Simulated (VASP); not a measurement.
# Ti (P2_1/m) in VASP: notebook

The runs below take Ti through single point, with PBE.

Everything below comes from runs of VASP 6.6.1. Logs are shortened: lines on timing, memory, paths and dates and some standing lists are left out, and cuts for length are marked.

### Step 1. The cell of the first run

It takes space group P2_1/m (No. 11, monoclinic). Conventional cell: a = 2.907 Å, b = 2.907 Å, c = 12.738 Å, α = 90.00°, β = 95.24°, γ = 90.00°. Within 3.9 Å of Ti (site symmetry m) lie 12 Ti at 2.83 to 3.84 Å. Ti (site symmetry m) has 12 Ti at 2.91 Å within 3.8 Å. Ti (site symmetry m) has 12 Ti at 2.91 Å within 3.8 Å.

### Step 2. Single point, PBE (the part above a cut slid along it)

INCAR

```
SYSTEM = Ti
  PREC = Accurate
  ENCUT = 520
  EDIFF = 1E-6
  ISMEAR = 0
  SIGMA = 0.15
  LREAL = .FALSE.
  LASPH = .TRUE.
  NELM = 100
  ALGO = Fast
  ISIF = 2
  LWAVE = .FALSE.
  LCHARG = .FALSE.
  GGA = PE
  NBANDS = 45
```

KPOINTS

```
Automatic mesh
0
G
  15 15 4
  0 0 0
```

POSCAR

```
Ti
1.0
   -2.0558584512     -2.0558584512      0.0000000000
    2.0558584512     -2.0558584512      0.0000000000
   -0.8223433805     -0.8223433805     12.6851507070
Ti
6
Direct
   -0.3565433681      0.0000000000      0.8913584203
    0.4675928599      0.5000000000      0.0810178502
   -0.0972343857      0.0000000000      0.2430859642
    0.3379383687      0.5000000000      0.4051540782
   -0.2268888769      0.0000000000      0.5672221923
    0.2082838775      0.5000000000      0.7292903063
```

Potentials or basis: VASP PAW PBE potentials, release 64 (Ti_sv).

Launch:

```sh
> cat potpaw_PBE.64/Ti_sv/POTCAR > POTCAR
> mpirun -np 1 vasp_std > vasp.out
```

OUTCAR:

```text
SYSTEM = Ti
   PREC = Accurate
   ENCUT = 520
   EDIFF = 1E-6
   ISMEAR = 0
   LREAL = .FALSE.
   LASPH = .TRUE.
   NELM = 100
   ISIF = 2
   GGA = PE

 ion  position               nearest neighbor table
   1  0.643  0.000  0.891-   2 2.83   2 2.83   6 2.91   6 2.91   6 2.91   6 2.91
   2  0.468  0.500  0.081-   1 2.83   1 2.83   3 2.91   3 2.91   3 2.91   3 2.91
   3  0.903  0.000  0.243-   2 2.91   2 2.91   4 2.91   4 2.91   2 2.91   4 2.91   2 2.91   4 2.91

   4  0.338  0.500  0.405-   3 2.91   3 2.91   3 2.91   3 2.91   5 2.91   5 2.91   5 2.91   5 2.91

   5  0.773  0.000  0.567-   6 2.91   6 2.91   6 2.91   6 2.91   4 2.91   4 2.91   4 2.91   4 2.91

   6  0.208  0.500  0.729-   5 2.91   5 2.91   1 2.91   1 2.91   1 2.91   5 2.91   1 2.91   5 2.91

  LATTYP: Found a simple monoclinic cell.
 ALAT       =     2.9074229040
 B/A-ratio  =     1.0000000000
 C/A-ratio  =     4.3813197571
 COS(beta)  =    -0.0912966919

  Lattice vectors:

 A1 = (  -2.0558584512,  -2.0558584512,   0.0000000000)
 A2 = (  -2.0558584512,   2.0558584512,   0.0000000000)
 A3 = (   0.8223433805,   0.8223433805, -12.6851507070)

Analysis of symmetry for initial positions (statically):
=====================================================================
 Subroutine PRICEL returns:
 Original cell was already a primitive cell.

 Routine SETGRP: Setting up the symmetry group for a
 simple monoclinic supercell.

 Subroutine GETGRP returns: Found  4 space group operations
 (whereof  2 operations were pure point group operations)
 out of a pool of  4 trial point group operations.

The static configuration has the point symmetry C_1h.
 The point group associated with its full space group is C_2h.

Analysis of symmetry for dynamics (positions and initial velocities):
=====================================================================
 Subroutine PRICEL returns:
 Original cell was already a primitive cell.

 Routine SETGRP: Setting up the symmetry group for a
 simple monoclinic supercell.

 Subroutine GETGRP returns: Found  4 space group operations
 (whereof  2 operations were pure point group operations)
 out of a pool of  4 trial point group operations.

The dynamic configuration has the point symmetry C_1h.
 The point group associated with its full space group is C_2h.

 Subroutine INISYM returns: Found  4 space group operations
 (whereof  2 operations are pure point group operations),
 and found     1 'primitive' translations

----------------------------------------------------------------------------------------

                                     Primitive cell

  volume of cell :     107.2289

  direct lattice vectors                    reciprocal lattice vectors
    -2.055858451 -2.055858451  0.000000000    -0.243207406 -0.243207406 -0.031532932
     2.055858451 -2.055858451  0.000000000     0.243207406 -0.243207406  0.000000000
    -0.822343380 -0.822343380 12.685150707     0.000000000  0.000000000  0.078832331

  length of vectors
     2.907422904  2.907422904 12.738349412     0.345389650  0.343947211  0.078832331

  position of ions in fractional coordinates (direct lattice)
     0.643456632  0.000000000  0.891358420
     0.467592860  0.500000000  0.081017850
     0.902765614  0.000000000  0.243085964
     0.337938369  0.500000000  0.405154078
     0.773111123  0.000000000  0.567222192
     0.208283878  0.500000000  0.729290306

  ion indices of the primitive-cell ions
   primitive index   ion index
                 1           1
                 2           2
                 3           3
                 4           4
                 5           5
                 6           6

----------------------------------------------------------------------------------------

 KPOINTS: Automatic mesh

Automatic generation of k-mesh.
 Grid dimensions read from file:
 generate k-points for:   15   15    4

 Generating k-lattice:

  Cartesian coordinates                     Fractional coordinates (reciprocal lattice)
    -0.016213827 -0.016213827 -0.002102195     0.066666667  0.000000000 -0.000000000
     0.016213827 -0.016213827  0.000000000     0.000000000  0.066666667  0.000000000
     0.000000000  0.000000000  0.019708083     0.000000000  0.000000000  0.250000000

  Length of vectors
     0.023025977  0.022929814  0.019708083

  Shift w.r.t. Gamma in fractional coordinates (k-lattice)
     0.000000000  0.000000000  0.000000000

 Subroutine IBZKPT returns following result:
 ===========================================

 Found    248 irreducible k-points:

 Following reciprocal coordinates:
            Coordinates               Weight
  0.000000  0.000000  0.000000      1.000000
  0.066667  0.000000 -0.000000      2.000000
  0.133333  0.000000 -0.000000      2.000000
  0.200000  0.000000 -0.000000      2.000000
  0.266667  0.000000 -0.000000      2.000000
  0.333333  0.000000 -0.000000      2.000000
[... 16 lines left out ...]
  0.400000  0.133333 -0.000000      4.000000
  0.466667  0.133333 -0.000000      4.000000
 [... further k-points ...]
   k-points           NKPTS =    248   k-points in BZ     NKDIM =    248   number of bands    NBANDS=     45
   number of dos      NEDOS =    301   number of ions     NIONS =      6
   total plane-waves  NPLWV =  55296
   dimension x,y,z NGX =    24 NGY =   24 NGZ =   96
   dimension x,y,z NGXF=    48 NGYF=   48 NGZF=  192
   ions per type =               6
   NGX,Y,Z   is equivalent  to a cutoff of  13.72, 13.72, 12.53 a.u.
   NGXF,Y,Z  is equivalent  to a cutoff of  27.45, 27.45, 25.06 a.u.
 SYSTEM =  Ti
   PREC   = accura    normal or accurate (medium, high low for compatibility)
   ISTART =      0    job   : 0-new  1-cont  2-samecut
   ICHARG =      2    charge: 1-file 2-atom 10-const
   ISPIN  =      1    spin polarized calculation?
   LNONCOLLINEAR =      F non collinear calculations
   LSORBIT =      F    spin-orbit coupling
   LASPH  =      T    aspherical Exc in radial PAW
   ENCUT  =  520.0 eV  38.22 Ry    6.18 a.u.   5.41  5.41 23.68*2*pi/ulx,y,z
   NELM   =    100;   NELMIN=  2; NELMDL= -5     # of ELM steps
   EDIFF  = 0.1E-05   stopping-criterion for ELM
   LREAL  =      F    real-space projection
   EDIFFG = 0.1E-04   stopping-criterion for IOM
   NSW    =      0    number of steps for IOM
   IBRION =     -1    ionic relax: 0-MD 1-quasi-New 2-CG
   NFREE  =      0    steps in history (QN), initial steepest desc. (CG)
   ISIF   =      2    stress and relaxation
   ISYM   =      2    0-nonsym 1-usesym 2-fastsym
   POTIM  = 0.5000    time-step for ionic-motion
   TEBEG  =    0.0;   TEEND  =   0.0 temperature during run
   PSTRESS=    0.0 pullay stress
   NELECT =      72.0000    total number of electrons
   NUPDOWN=      -1.0000    fix difference up-down
   EMIN   =  10.00;   EMAX   =-10.00  energy-range for DOS
   EFERMI =   0.00;   METHOD = LEGACY
   ISMEAR =     0;   SIGMA  =   0.15  broadening in eV -4-tet -1-fermi 0-gaus
   EFERMI_NEDOS =   21; number of points for ismear=-14 and -15
   IALGO  =     68    algorithm
   IMIX   =      4    mixing-type and parameters
     AMIX     =   0.40;   BMIX     =  1.00
     AMIX_MAG =   1.60;   BMIX_MAG =  1.00
  volume/ion in A,a.u.               =      17.87       120.60
  Fermi-wavevector in a.u.,A,eV,Ry     =   1.433557  2.709030 27.961140  2.055086
  Thomas-Fermi vector in A             =   2.553062
   LORBIT       =      0    0 simple, 1 ext, 2 COOP (PROOUT), +10 PAW based schemes
   GGA     = PE    functional components
   LHFCALC =     F    Hartree Fock is set to
   AEXX    =    0.0000 exact exchange contribution
   IVDW    =     0    specifies the selected vdW correction
   LEPSILON=     F    determine dielectric tensor
   LRPA    =     F    only Hartree local field effects (RPA)
 non-spin polarized calculation
 RMM-DIIS sequential band-by-band and
 Gauss-broadening in eV      SIGMA  =   0.15
  energy-cutoff  :      520.00
  volume of cell :      107.23
 maximum number of plane-waves:      2921
 NGX is ok and might be reduce to    24

 number of electron      72.0000017 magnetization

 Free energy of the ion-electron system (eV)
  ---------------------------------------------------
  ext. energy  EPLUGINS =         0.00000000
  ---------------------------------------------------
  free energy    TOTEN  =       -46.34647095 eV

  energy without entropy =      -46.23373562  energy(sigma->0) =      -46.29010328

 E-fermi :   7.9080     XC(G=0): -11.3469

 val. band max:        7.9064983982   @ k =  -0.0667   0.1333   0.2500
 cond. band min:       7.9086515521   @ k =   0.0667   0.2667   0.0000
 fundamental gap:      0.0021531539
 Fermi energy:         7.9079720253

 k-point     1 :       0.0000    0.0000    0.0000
  band No.  band energies     occupation
      1     -48.8388      2.00000
      2     -48.8026      2.00000
      3     -48.7788      2.00000
      4     -48.7286      2.00000
      5     -48.7068      2.00000
      6     -48.6550      2.00000
[... 37 lines left out ...]
     44       9.3922      0.00000
     45      10.3599      0.00000

 k-point     2 :       0.0667    0.0000   -0.0000
  band No.  band energies     occupation
      1     -48.8361      2.00000
      2     -48.8000      2.00000
      3     -48.7761      2.00000
      4     -48.7275      2.00000
      5     -48.7057      2.00000
      6     -48.6547      2.00000
[... 37 lines left out ...]
     44       9.3321      0.00000
     45       9.9420      0.00000

 k-point     3 :       0.1333    0.0000   -0.0000
  band No.  band energies     occupation
      1     -48.8282      2.00000
      2     -48.7923      2.00000
      3     -48.7686      2.00000
      4     -48.7245      2.00000
      5     -48.7027      2.00000
      6     -48.6541      2.00000
[... 997 lines left out ...]
     44       9.1497      0.00000
     45       9.2671      0.00000

 k-point    24 :       0.4667    0.1333   -0.0000
  band No.  band energies     occupation
      1     -48.7647      2.00000
      2     -48.7158      2.00000
      3     -48.7083      2.00000
      4     -48.7065      2.00000
      5     -48.6709      2.00000
      6     -48.6633      2.00000
[... 37 lines left out ...]
     44       9.1339      0.00000
     45       9.2103      0.00000

 [... further k-points ...]

------------------------ aborting loop because EDIFF is reached ----------------------------------------

  FORCE on cell =-STRESS in cart. coord.  units (eV):
  Direction    XX          YY          ZZ          XY          YZ          ZX
  --------------------------------------------------------------------------------------
  -------------------------------------------------------------------------------------
  Total       -2.0102158     -2.0102158      0.1922382     -0.3460999      0.2720153      0.2720155
  in kB      -30.0359400    -30.0359400      2.8723554     -5.1713035      4.0643575      4.0643601
  external PRESSURE =     -19.0665082 kB  Pullay stress =       0.0000000 kB

 VOLUME and BASIS-vectors are now :
 -----------------------------------------------------------------------------
  energy-cutoff  :      520.00
  volume of cell :      107.23
      direct lattice vectors                 reciprocal lattice vectors
    -2.055858451 -2.055858451  0.000000000    -0.243207406 -0.243207406 -0.031532932
     2.055858451 -2.055858451  0.000000000     0.243207406 -0.243207406  0.000000000
    -0.822343380 -0.822343380 12.685150707     0.000000000  0.000000000  0.078832331

 POSITION                                       TOTAL-FORCE (eV/Angst)
 -----------------------------------------------------------------------------------
     -2.05586     -2.05586     11.30702        -0.210514     -0.210514     -0.347936
      0.00000     -2.05586      1.02772         0.210514      0.210514      0.347936
     -2.05586     -2.05586      3.08358        -0.039645     -0.039645     -0.165671
      0.00000     -2.05586      5.13944         0.005372      0.005372      0.023135
     -2.05586     -2.05586      7.19530        -0.005372     -0.005372     -0.023135
     -0.00000     -2.05586      9.25116         0.039645      0.039645      0.165671
 -----------------------------------------------------------------------------------
    total drift:                               -0.000014     -0.000014      0.000031

  FREE ENERGIE OF THE ION-ELECTRON SYSTEM (eV)
  ---------------------------------------------------
  free  energy   TOTEN  =       -46.3464709483 eV

  energy  without entropy=      -46.2337356205  energy(sigma->0) =      -46.29010328
```

Run time: 60 min. Hardware: 1 thread of Intel Xeon Platinum 8559C (Emerald Rapids), shared host; peak memory 0.82 GiB.

What came out:

```
Free energy            : -46.3465 eV
Pressure               : -1.9 GPa
Largest force          : 0.458 eV/Å
Band gap on the k mesh : zero (bands 36 and 37 overlap by 0.88 eV)
```

Forces in eV/Å, atoms in the order of the input:
```
Ti  -0.211 -0.211 -0.348
Ti   0.211  0.211  0.348
Ti  -0.040 -0.040 -0.166
Ti   0.005  0.005  0.023
Ti  -0.005 -0.005 -0.023
Ti   0.040  0.040  0.166
```

Stress tensor (GPa, compression positive):
```
-3.00 -0.52  0.41
-0.52 -3.00  0.41
 0.41  0.41  0.29
```

Levels at points of the mesh, in eV from the Fermi level:
```csv
k point,band 33,band 34,band 35,band 36,band 37,band 38,band 39,band 40
"(0.00, 0.00, 0.00)",-0.85,-0.40,0.23,0.36,0.75,0.84,1.00,1.15
"(0.00, 0.00, 0.50)",-0.89,-0.31,0.06,0.57,0.69,0.94,0.95,1.01
```

Caveat: the cell differs from its parent crystal (the part above a cut slid along it).

### Step 3. Single point, PBE (the part above a cut slid along it)

INCAR

```
PREC = Accurate ; ENCUT = 520
EDIFF = 1E-6 ; ISMEAR = 0
SIGMA = 0.15 ; LREAL = False
LASPH = True ; NELM = 80
ALGO = Fast ; ISIF = 2
LWAVE = False ; LCHARG = False
GGA = PE ; NBANDS = 45
```

KPOINTS

```
regular mesh
0
Gamma
  15 15 4
```

POSCAR

```
Ti
1.0
   -2.0558584512     -2.0558584512      0.0000000000
    2.0558584512     -2.0558584512      0.0000000000
   -0.4111716902     -0.4111716902     13.1351507070
Ti
6
Direct
   -0.1721642355      0.0000000000      0.8608211773
    0.4843515516      0.5000000000      0.0782422420
   -0.0469516058      0.0000000000      0.2347580290
    0.4217452368      0.5000000000      0.3912738161
   -0.1095579206      0.0000000000      0.5477896032
    0.3591389220      0.5000000000      0.7043053902
```

Potentials or basis: VASP PAW PBE potentials, release 64 (Ti_sv).

Launch:

```sh
> cat potpaw_PBE.64/Ti_sv/POTCAR > POTCAR
> mpirun -np 1 vasp_std > vasp.out
```

Wall time 2.1 h (1 thread of Oxide Virtual Turin-like, shared host); peak memory 0.81 GiB.

The run converged. Its results:

| Quantity | Value |
| --- | --- |
| Free energy | -46.3880 eV |
| Pressure | -4.2 GPa |
| Largest force | 0.382 eV/Å |
| Band gap on the k mesh | zero (bands 36 and 37 overlap by 0.71 eV) |

Forces in eV/Å, atoms in the order of the input:
```
Ti  -0.106 -0.106  0.147
Ti   0.106  0.106 -0.147
Ti  -0.027 -0.027 -0.380
Ti   0.007  0.007 -0.017
Ti  -0.007 -0.007  0.017
Ti   0.027  0.027  0.380
```

Stress tensor (GPa, compression positive):
```
-4.35 -0.11  0.23
-0.11 -4.35  0.23
 0.23  0.23 -3.92
```

Levels at points of the mesh, in eV from the Fermi level:
```
           k point  band 33  band 34  band 35  band 36  band 37  band 38  band 39  band 40
(0.00, 0.00, 0.00)    -0.89    -0.36    -0.21     0.23     0.73     0.96     0.98     1.24
(0.00, 0.00, 0.50)    -0.81    -0.34    -0.28     0.31     0.70     0.99     1.00     1.19
```

Caveat: the cell differs from its parent crystal (the part above a cut slid along it); the cell stands under tension.
